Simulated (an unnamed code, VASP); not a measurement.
SiNi: VASP beside the unnamed code

```
CELL_PARAMETERS angstrom
5.05649 0.00000 0.00000
0.00000 3.32884 0.00000
0.00000 0.00000 5.47902
ATOMIC_POSITIONS crystal
Si 0.32009 0.75000 0.08661
Si 0.17991 0.25000 0.58661
Si 0.82009 0.75000 0.41339
Si 0.67991 0.25000 0.91339
Ni 0.00908 0.25000 0.18787
Ni 0.49092 0.75000 0.68787
Ni 0.50908 0.25000 0.31213
Ni 0.99092 0.75000 0.81213
```

Alike in both runs: functional LDA; k mesh 8 × 12 × 8; occupations fermi-dirac, width 0.15 eV; no spin polarisation.

The unnamed code relaxed the structure, and its values are those at the end. VASP's run is a single point on that final structure, the one shown.

|  | VASP | unnamed code |
| --- | --- | --- |
| version | VASP 6.6.1 | unnamed code |
| potentials or method | VASP PAW LDA potentials, release 64 (Si, Ni) | scalar-relativistic, plane waves, PAW |
| plane-wave cutoff (eV) | 600 | 420 |
| valence electrons in the cell | 56 | 88 |

|  | VASP | unnamed code | unnamed code less VASP |
| --- | --- | --- | --- |
| gap on the k mesh at the Fermi level (eV) | none | none | - |
| pressure (GPa) | 0.3 | 0.0 | -0.28 |
| rms of the force components (eV/Å) | 0.007 | 0.000 | -0.0068 |

LDA's correlation is that of Perdew and Zunger in VASP and of Perdew and Wang (1992) in the unnamed code. A gap of «none» marks a metal or a gap that the smearing closes. VASP's potentials hold 56 valence electrons a cell and the unnamed code's 88, so a difference there can come from the potentials and not from the codes.

How long it took:

|  | VASP | unnamed code |
| --- | --- | --- |
| wall time | not given | 67 s |
| run on | 1 core | 8 threads |
| processor | virtual AMD Turin | AMD EPYC 7R43 (Zen 3) |
| launch command | `mpirun -np 1 vasp_std > vasp.out` | `dft run input.yaml --threads 8 --pin off --max-ram 20480MiB --backend cpu --events-out ev --progress --plain --runs-dir out` |

Each run was timed once on a shared host, so it is rough. The unnamed code's time covers its whole relaxation, of 8 steps. The unnamed code was a development build. These times show the scale of the cost.
